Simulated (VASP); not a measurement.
The system is Re.

```
Re
1.0
    -1.55709    1.55709    1.55709
     1.55709   -1.55709    1.55709
     1.55709    1.55709   -1.55709
Re
1
Direct
  0.00000 0.00000 0.00000
```

This isn't the form of Re at room conditions, which is hcp.

Base run:

```yaml
Program: VASP 6.6.1
Functional: PBE
Potentials_or_basis: VASP PAW PBE potentials, release 64 (Re)
Cutoff: 520 eV
k_mesh: 21 × 21 × 21
Occupations: fermi-dirac, width 0.05 eV
Spin: no spin polarisation
```

Its results: band gap on the k mesh zero (an odd number of electrons rules out a gap without spin polarisation); pressure -0.8 GPa.

After a change of settings the same cell gave: band gap on the k mesh zero (an odd number of electrons rules out a gap without spin polarisation); pressure -10.0 GPa. Which change was it?
A. functional from PBE to PBEsol; k mesh from 21 × 21 × 21 to 15 × 15 × 15
B. cutoff from 520 eV to 600 eV; k mesh from 21 × 21 × 21 to 15 × 15 × 15; further incar settings from ALGO = Normal; EDIFF = 1e-08; NBANDS = 10 to ALGO = Normal; EDIFF = 1e-06; NBANDS = 10
C. k mesh from 21 × 21 × 21 to 4 × 4 × 4

A.

Caveats: spin-orbit coupling is left out, which moves the levels of the heavy elements; the cell stands under tension (at least some runs); the PAW data sets were made with another functional, which shifts forces and pressure a little (at least some runs).

Run times: 4 timed runs behind this took 1.8 to 36 s of wall time each, on one MPI rank of Intel Xeon (Emerald Rapids) or Intel Xeon 8481C. Of these: PBE single point, 25 s. Launch command: `mpirun -np 1 vasp_std > vasp.out`. The hosts were shared with other jobs.
